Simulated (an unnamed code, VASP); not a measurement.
**Be in VASP and in the unnamed code**

```xyz
4
Lattice="3.7203 0.0000 0.0000 0.0000 3.7203 0.0000 0.0000 0.0000 2.2309" Properties=species:S:1:pos:R:3 pbc="T T T"
Be    1.0854    1.0854    0.0000
Be    2.6349    2.6349    0.0000
Be    0.7748    2.9455    1.1155
Be    2.9455    0.7748    1.1155
```

Alike in both runs: task single point; functional PBE; k mesh 12 × 12 × 18; occupations gaussian, width 0.1 eV; no spin polarisation.

|  | VASP | unnamed code |
| --- | --- | --- |
| version | VASP 6.6.1 | unnamed code |
| potentials or method | VASP PAW PBE potentials, release 64 (Be) | scalar-relativistic, plane waves, PAW |
| plane-wave cutoff (eV) | 520 | 420 |
| valence electrons in the cell | 8 | 8 |

VASP gave:

```
gap on the k mesh at the Fermi level (eV)                     : none
pressure (GPa)                                                : 4.7
traceless stress, the component that is largest in VASP (GPa) : 3.31
rms of the force components (eV/Å)                            : 0.139
```

Problem. Which values does the unnamed code return?

Solution. gap on the k mesh at the Fermi level (eV): none; pressure (GPa): 4.6; traceless stress, the component that is largest in VASP (GPa): 3.30; rms of the force components (eV/Å): 0.140.

Atom by atom the forces differ by 0.001 eV/Å (rms over components). A gap of «none» marks a metal or a gap that the smearing closes.

Run times:

|  | VASP | unnamed code |
| --- | --- | --- |
| wall time | not given | 14 s |
| run on | 1 core | 1 thread |
| processor | Intel Xeon Platinum 8259CL (Skylake/Cascade Lake) | not recorded |
| launch command | `mpirun -np 1 vasp_std > vasp.out` | `dft run input.yaml --threads 1 --pin off --max-ram 1331MiB --backend cpu --events-out ev --progress --plain --runs-dir out` |

Each run was timed once on a shared host, so it is rough. A time includes anything else that the run computed. The unnamed code was a development build. These times show the scale of the cost.
